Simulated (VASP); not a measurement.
MnSe: single point with LDA+U

Crystal: MnSe.

```
Mn Se
1.0
     0.00000    2.72000    2.72000
     2.72000    0.00000    2.72000
     2.72000    2.72000    0.00000
Mn Se
1 1
Direct
  0.00000 0.00000 0.00000
  0.50000 0.50000 0.50000
```

| Property | Result |
| --- | --- |
| Program | VASP 6.6.1 |
| Task | single point |
| Functional | LDA |
| Potentials or basis | VASP PAW LDA potentials, release 64 (Mn_pv, Se) |
| Cutoff | 400 eV |
| k mesh | 10 × 10 × 10 |
| Occupations | methfessel-paxton, width 0.0319 eV |
| Spin | collinear spin, ferromagnetic start |
| Starting moments | [4.0, 0.0] μB |
| Hubbard terms | Mn d U = 6.0 eV |
| Dipole correction | no |
| k mesh for the DOS | 15 × 15 × 15 |
| Occupations for the DOS | tetrahedron |
| Further INCAR settings | ALGO = Normal; EDIFF = 1e-06 |

| Item | Value |
| --- | --- |
| Net moment | 5.00 μB per cell |
| Site moments | Mn +4.62; Se +0.07 μB |
| Valence electrons inside the program's atomic spheres | Mn 11.29; Se 3.93 |

Levels at points of the mesh, in eV from the valence-band top:
Spin up:
```
           k point  band 10  band 11  band 12  band 13  band 14  band 15
(0.00, 0.00, 0.00)    -0.94    -0.94    -0.94     1.34     8.16     8.16
```
Spin down:
```csv
k point,band 3,band 4,band 5,band 6,band 7,band 8,band 9,band 10,band 11,band 12
"(0.00, 0.00, 0.00)",-45.82,-13.76,-0.72,-0.72,-0.72,2.18,2.40,2.40,2.40,2.50
```

Eigenvalues of the final occupation matrices:
```csv
site,spin,trace,eigenvalues
site 1 d,1,4.73,0.94 0.94 0.94 0.96 0.96
site 1 d,2,0.17,0.01 0.01 0.01 0.07 0.07
```

It took 3.2 min on 1 thread of Intel(R) Xeon(R) Processor (Emerald Rapids), with other jobs on the host, peak memory 0.2 GiB.

Caveat: a cell with one magnetic atom can't hold antiferromagnetic order, which such compounds often take. The state reached can hang on the start; a lower one may exist.
